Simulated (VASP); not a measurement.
Write the native input for VASP 6.6.1 that does the following.

- Task: single point
- Functional: PBEsol
- Potentials or basis: VASP PAW PBE potentials, release 64 (S, Mo_sv)
- Cutoff: 400 eV
- k mesh: 12 × 12 × 1
- Occupations: gaussian, width 0.04 eV
- Spin: no spin polarisation
- Dipole correction: yes
- Further INCAR settings: ALGO = Normal; EDIFF = 1e-06; NBANDS = 20; NELMDL = -8

The structure of MoS2 lies in POSCAR:

```
MoS2
1.0
    3.1405516457      0.0000000000      0.0000000000
   -1.5702758228      2.7197975071      0.0000000000
    0.0000000000      0.0000000000     25.4148492193
S Mo
2 1
Direct
    0.3333333333      0.6666666667      0.5808462692
    0.3333333333      0.6666666667      0.7049649684
    1.0000000000      0.0000000000      0.6437410378
```

These files were run (other wordings do the same):

INCAR

```
ALGO = Normal ; DIPOL = 0.5 0.5 0.643
EDIFF = 1E-6 ; ENCUT = 400
GGA = PS ; GGA_COMPAT = False
IDIPOL = 3 ; ISIF = 2
ISMEAR = 0 ; LASPH = True
LCHARG = False ; LDIPOL = True
LREAL = False ; LWAVE = False
NBANDS = 20 ; NELM = 120
NELMDL = -8 ; PREC = Accurate
SIGMA = 0.04
```

KPOINTS

```
k-points
0
Gamma
  12 12 1
```

Potentials or basis: VASP PAW PBE potentials, release 64 (S, Mo_sv).

The run is started by

```bash
$ cat potpaw_PBE.64/S/POTCAR potpaw_PBE.64/Mo_sv/POTCAR > POTCAR
$ mpirun -np 1 vasp_std > vasp.out
```

Results of the run:

* Largest force: 0.665 eV/Å
* Band gap on the k mesh: 1.84 eV

Caveat: the PAW data sets were made with another functional, which shifts forces and pressure a little.

It took 2.8 min on 1 thread of Intel Xeon 8259CL, with other jobs on the host, peak memory 0.26 GiB.
